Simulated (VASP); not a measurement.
# Pt in VASP: single point with LDA

Aim: the single point of Pt with LDA.

All numbers are computed with VASP 6.6.1; they aren't measurements. Logs are shortened: lines on timing, memory, paths and dates and some standing lists are left out, and cuts for length are marked.

## Step 1: The cell of the first run

The cell holds a slab with vacuum, 4 atoms: a = 2.753 Å, b = 2.753 Å, c = 18.841 Å, α = 90.00°, β = 90.00°, γ = 90.00°.

## Step 2: Single point, LDA

File INCAR:

```
  PREC = Accurate
  ENCUT = 400
  EDIFF = 1E-6
  ISMEAR = -1
  SIGMA = 0.05
  LREAL = False
  LASPH = True
  NELM = 120
  ALGO = Normal
  ISIF = 2
  LWAVE = False
  LCHARG = False
  LDIPOL = True
  IDIPOL = 3
  DIPOL = 0.5 0.5 0.500
  GGA = CA
  NBANDS = 28
  GGA_COMPAT = False
  NELMDL = -8
```

File KPOINTS:

```
Automatic mesh
0
Gamma
  15 15 1
```

File POSCAR:

```
Pt
1.0
    2.7533987117      0.0000000000      0.0000000000
    0.0000000000      2.7533987117      0.0000000000
    0.0000000000      0.0000000000     18.8408000000
Pt
4
Direct
    0.2500000000      0.2500000000      0.3487302329
    0.7500000000      0.7500000000      0.4489544120
    0.2500000000      0.2500000000      0.5510455854
    0.7500000000      0.7500000000      0.6512697691
```

Potentials or basis: VASP PAW LDA potentials, release 64 (Pt).

The run is started by

```
cat potpaw_LDA.64/Pt/POTCAR > POTCAR
mpirun -np 1 vasp_std > vasp.out
```

OUTCAR:

```text
PREC = Accurate
   ENCUT = 400
   EDIFF = 1E-6
   ISMEAR = -1
   LREAL = False
   LASPH = True
   NELM = 120
   ISIF = 2
   GGA = CA
   NELMDL = -8

 ion  position               nearest neighbor table
   1  0.250  0.250  0.349-   2 2.71   2 2.71   2 2.71   2 2.71
   2  0.750  0.750  0.449-   1 2.71   1 2.71   1 2.71   1 2.71   3 2.74   3 2.74   3 2.74   3 2.74

   3  0.250  0.250  0.551-   4 2.71   4 2.71   4 2.71   4 2.71   2 2.74   2 2.74   2 2.74   2 2.74

   4  0.750  0.750  0.651-   3 2.71   3 2.71   3 2.71   3 2.71

  LATTYP: Found a simple tetragonal cell.
 ALAT       =     2.7533987117
 C/A-ratio  =     6.8427430869

  Lattice vectors:

 A1 = (   2.7533987117,   0.0000000000,   0.0000000000)
 A2 = (   0.0000000000,   2.7533987117,   0.0000000000)
 A3 = (   0.0000000000,   0.0000000000,  18.8408000000)

Analysis of symmetry for initial positions (statically):
=====================================================================
 Subroutine PRICEL returns:
 Original cell was already a primitive cell.

 Routine SETGRP: Setting up the symmetry group for a
 simple tetragonal supercell.

 Subroutine GETGRP returns: Found 16 space group operations
 (whereof  4 operations were pure point group operations)
 out of a pool of 16 trial point group operations.

The static configuration has the point symmetry C_2h.
 The point group associated with its full space group is D_4h.

Analysis of symmetry for dynamics (positions and initial velocities):
=====================================================================
 Subroutine PRICEL returns:
 Original cell was already a primitive cell.

 Routine SETGRP: Setting up the symmetry group for a
 simple tetragonal supercell.

 Subroutine GETGRP returns: Found 16 space group operations
 (whereof  4 operations were pure point group operations)
 out of a pool of 16 trial point group operations.

The dynamic configuration has the point symmetry C_2h.
 The point group associated with its full space group is D_4h.

 Subroutine INISYM returns: Found 16 space group operations
 (whereof  4 operations are pure point group operations),
 and found     1 'primitive' translations

----------------------------------------------------------------------------------------

                                     Primitive cell

  volume of cell :     142.8360

  direct lattice vectors                    reciprocal lattice vectors
     2.753398712  0.000000000  0.000000000     0.363187502  0.000000000  0.000000000
     0.000000000  2.753398712  0.000000000     0.000000000  0.363187502  0.000000000
     0.000000000  0.000000000 18.840800000     0.000000000  0.000000000  0.053076302

  length of vectors
     2.753398712  2.753398712 18.840800000     0.363187502  0.363187502  0.053076302

  position of ions in fractional coordinates (direct lattice)
     0.250000000  0.250000000  0.348730233
     0.750000000  0.750000000  0.448954412
     0.250000000  0.250000000  0.551045585
     0.750000000  0.750000000  0.651269769

  ion indices of the primitive-cell ions
   primitive index   ion index
                 1           1
                 2           2
                 3           3
                 4           4

----------------------------------------------------------------------------------------

 KPOINTS: Automatic mesh

Automatic generation of k-mesh.
 Grid dimensions read from file:
 generate k-points for:   15   15    1

 Generating k-lattice:

  Cartesian coordinates                     Fractional coordinates (reciprocal lattice)
     0.024212500  0.000000000  0.000000000     0.066666667  0.000000000  0.000000000
     0.000000000  0.024212500  0.000000000     0.000000000  0.066666667  0.000000000
     0.000000000  0.000000000  0.053076302     0.000000000  0.000000000  1.000000000

  Length of vectors
     0.024212500  0.024212500  0.053076302

  Shift w.r.t. Gamma in fractional coordinates (k-lattice)
     0.000000000  0.000000000  0.000000000

 Subroutine IBZKPT returns following result:
 ===========================================

 Found     36 irreducible k-points:

 Following reciprocal coordinates:
            Coordinates               Weight
  0.000000  0.000000  0.000000      1.000000
  0.066667  0.000000  0.000000      4.000000
  0.133333  0.000000  0.000000      4.000000
  0.200000  0.000000  0.000000      4.000000
  0.266667  0.000000  0.000000      4.000000
  0.333333  0.000000  0.000000      4.000000
[... 16 lines left out ...]
  0.266667  0.200000  0.000000      8.000000
  0.333333  0.200000  0.000000      8.000000
 [... further k-points ...]
   k-points           NKPTS =     36   k-points in BZ     NKDIM =     36   number of bands    NBANDS=     28
   number of dos      NEDOS =    301   number of ions     NIONS =      4
   total plane-waves  NPLWV =  40824
   dimension x,y,z NGX =    18 NGY =   18 NGZ =  126
   dimension x,y,z NGXF=    36 NGYF=   36 NGZF=  252
   ions per type =               4
   NGX,Y,Z   is equivalent  to a cutoff of  10.87, 10.87, 11.12 a.u.
   NGXF,Y,Z  is equivalent  to a cutoff of  21.74, 21.74, 22.24 a.u.
 SYSTEM =  unknown system
   PREC   = accura    normal or accurate (medium, high low for compatibility)
   ISTART =      0    job   : 0-new  1-cont  2-samecut
   ICHARG =      2    charge: 1-file 2-atom 10-const
   ISPIN  =      1    spin polarized calculation?
   LNONCOLLINEAR =      F non collinear calculations
   LSORBIT =      F    spin-orbit coupling
   LASPH  =      T    aspherical Exc in radial PAW
   ENCUT  =  400.0 eV  29.40 Ry    5.42 a.u.   4.49  4.49 30.72*2*pi/ulx,y,z
   NELM   =    120;   NELMIN=  2; NELMDL= -8     # of ELM steps
   EDIFF  = 0.1E-05   stopping-criterion for ELM
   LREAL  =      F    real-space projection
   EDIFFG = 0.1E-04   stopping-criterion for IOM
   NSW    =      0    number of steps for IOM
   IBRION =     -1    ionic relax: 0-MD 1-quasi-New 2-CG
   NFREE  =      0    steps in history (QN), initial steepest desc. (CG)
   ISIF   =      2    stress and relaxation
   ISYM   =      2    0-nonsym 1-usesym 2-fastsym
   POTIM  = 0.5000    time-step for ionic-motion
   TEBEG  =    0.0;   TEEND  =   0.0 temperature during run
   PSTRESS=    0.0 pullay stress
   NELECT =      40.0000    total number of electrons
   NUPDOWN=      -1.0000    fix difference up-down
   EMIN   =  10.00;   EMAX   =-10.00  energy-range for DOS
   EFERMI =   0.00;   METHOD = LEGACY
   ISMEAR =    -1;   SIGMA  =   0.05  broadening in eV -4-tet -1-fermi 0-gaus
   EFERMI_NEDOS =   21; number of points for ismear=-14 and -15
   IALGO  =     38    algorithm
   IMIX   =      4    mixing-type and parameters
     AMIX     =   0.40;   BMIX     =  1.00
     AMIX_MAG =   1.60;   BMIX_MAG =  1.00
  volume/ion in A,a.u.               =      35.71       240.98
  Fermi-wavevector in a.u.,A,eV,Ry     =   1.071065  2.024019 15.608322  1.147179
  Thomas-Fermi vector in A             =   2.206794
   LORBIT       =      0    0 simple, 1 ext, 2 COOP (PROOUT), +10 PAW based schemes
   GGA     = CA    functional components
   LHFCALC =     F    Hartree Fock is set to
   AEXX    =    0.0000 exact exchange contribution
   IVDW    =     0    specifies the selected vdW correction
   LEPSILON=     F    determine dielectric tensor
   LRPA    =     F    only Hartree local field effects (RPA)
 non-spin polarized calculation
  energy-cutoff  :      400.00
  volume of cell :      142.84
 maximum number of plane-waves:      2632
 NGX is ok and might be reduce to    18

 number of electron      39.9999990 magnetization

 dipolmoment           0.000000      0.000000      0.000000 electrons x Angstroem

 Free energy of the ion-electron system (eV)
  ---------------------------------------------------
  ext. energy  EPLUGINS =         0.00000000
  ---------------------------------------------------
  free energy    TOTEN  =       -27.79837185 eV

  energy without entropy =      -27.74438032  energy(sigma->0) =      -27.77137608

 E-fermi :   1.2346     XC(G=0):  -6.7516

 val. band max:        1.2206978840   @ k =   0.0667   0.0667   0.0000
 cond. band min:       1.2550129084   @ k =   0.4667   0.4000   0.0000
 fundamental gap:      0.0343150243
 Fermi energy:         1.2345544839

 k-point     1 :       0.0000    0.0000    0.0000
  band No.  band energies     occupation
      1      -8.6912      2.00000
      2      -6.8220      2.00000
      3      -5.7386      2.00000
      4      -5.5037      2.00000
      5      -5.2480      2.00000
      6      -4.5608      2.00000
[... 20 lines left out ...]
     27       7.3822      0.00000
     28       9.0676      0.00000

 k-point     2 :       0.0667    0.0000    0.0000
  band No.  band energies     occupation
      1      -8.5754      2.00000
      2      -6.7253      2.00000
      3      -5.6516      2.00000
      4      -5.4256      2.00000
      5      -5.1548      2.00000
      6      -4.4996      2.00000
[... 20 lines left out ...]
     27       7.4658      0.00000
     28       9.1684      0.00000

 k-point     3 :       0.1333    0.0000    0.0000
  band No.  band energies     occupation
      1      -8.2416      2.00000
      2      -6.4749      2.00000
      3      -5.4544      2.00000
      4      -5.1483      2.00000
      5      -4.9824      2.00000
      6      -4.2341      2.00000
[... 20 lines left out ...]
     27       7.7085      0.00000
     28       9.4684      0.00000

 k-point     4 :       0.2000    0.0000    0.0000
  band No.  band energies     occupation
      1      -7.7338      2.00000
      2      -6.1902      2.00000
      3      -5.2119      2.00000
      4      -4.9120      2.00000
      5      -4.6718      2.00000
      6      -3.6661      2.00000
[... 578 lines left out ...]
     27       8.8207      0.00000
     28      10.6178      0.00000

 k-point    23 :       0.2667    0.2000    0.0000
  band No.  band energies     occupation
      1      -6.2604      2.00000
      2      -5.0514      2.00000
      3      -4.3298      2.00000
      4      -4.1719      2.00000
      5      -3.9996      2.00000
      6      -3.8029      2.00000
[... 20 lines left out ...]
     27       9.4895      0.00000
     28       9.9375      0.00000

 k-point    24 :       0.3333    0.2000    0.0000
  band No.  band energies     occupation
      1      -5.7723      2.00000
      2      -5.0981      2.00000
      3      -4.4865      2.00000
      4      -4.2470      2.00000
      5      -4.0400      2.00000
      6      -3.4091      2.00000
[... 20 lines left out ...]
     27       9.3682      0.00000
     28      10.1044      0.00000

 [... further k-points ...]

------------------------ aborting loop because EDIFF is reached ----------------------------------------

 vacuum level on the upper side and lower side of the slab       (xc-potential included)        -0.247        -0.247

  FORCE on cell =-STRESS in cart. coord.  units (eV):
  Direction    XX          YY          ZZ          XY          YZ          ZX
  --------------------------------------------------------------------------------------
  -------------------------------------------------------------------------------------
  Total       -3.1515649     -3.1515649      0.2044806     -0.0000000      0.0000000      0.0000000
  in kB      -35.3508038    -35.3508038      2.2936397     -0.0000000      0.0000000      0.0000000
  external PRESSURE =     -22.8026560 kB  Pullay stress =       0.0000000 kB

 VOLUME and BASIS-vectors are now :
 -----------------------------------------------------------------------------
  energy-cutoff  :      400.00
  volume of cell :      142.84
      direct lattice vectors                 reciprocal lattice vectors
     2.753398712  0.000000000  0.000000000     0.363187502  0.000000000  0.000000000
     0.000000000  2.753398712  0.000000000     0.000000000  0.363187502  0.000000000
     0.000000000  0.000000000 18.840800000     0.000000000  0.000000000  0.053076302

 POSITION                                       TOTAL-FORCE (eV/Angst)
 -----------------------------------------------------------------------------------
      0.68835      0.68835      6.57036         0.000000      0.000000     -0.045300
      2.06505      2.06505      8.45866         0.000000     -0.000000      0.002136
      0.68835      0.68835     10.38214         0.000000      0.000000     -0.002136
      2.06505      2.06505     12.27044        -0.000000     -0.000000      0.045300
 -----------------------------------------------------------------------------------
    total drift:                                0.000000      0.000000      0.000065

  FREE ENERGIE OF THE ION-ELECTRON SYSTEM (eV)
  ---------------------------------------------------
  free  energy   TOTEN  =       -27.7983718497 eV

  energy  without entropy=      -27.7443803175  energy(sigma->0) =      -27.77137608

 vacuum level on the upper side and lower side of the slab         6.953         6.953
```

It took 1.7 min on 1 thread of Intel Xeon 8481C, shared host; peak memory 0.21 GiB.

Results:

```
Free energy            : -27.7984 eV
Largest force          : 0.045 eV/Å
Band gap on the k mesh : zero (bands 20 and 21 overlap by 1.56 eV)
```

Forces on the atoms (eV/Å):
```
Pt   0.000  0.000 -0.045
Pt   0.000  0.000  0.002
Pt   0.000  0.000 -0.002
Pt   0.000  0.000  0.045
```

Caveat: spin-orbit coupling is left out, which moves the levels of the heavy elements.

The gap in the log of VASP goes by the Fermi energy; the results here count the filled bands.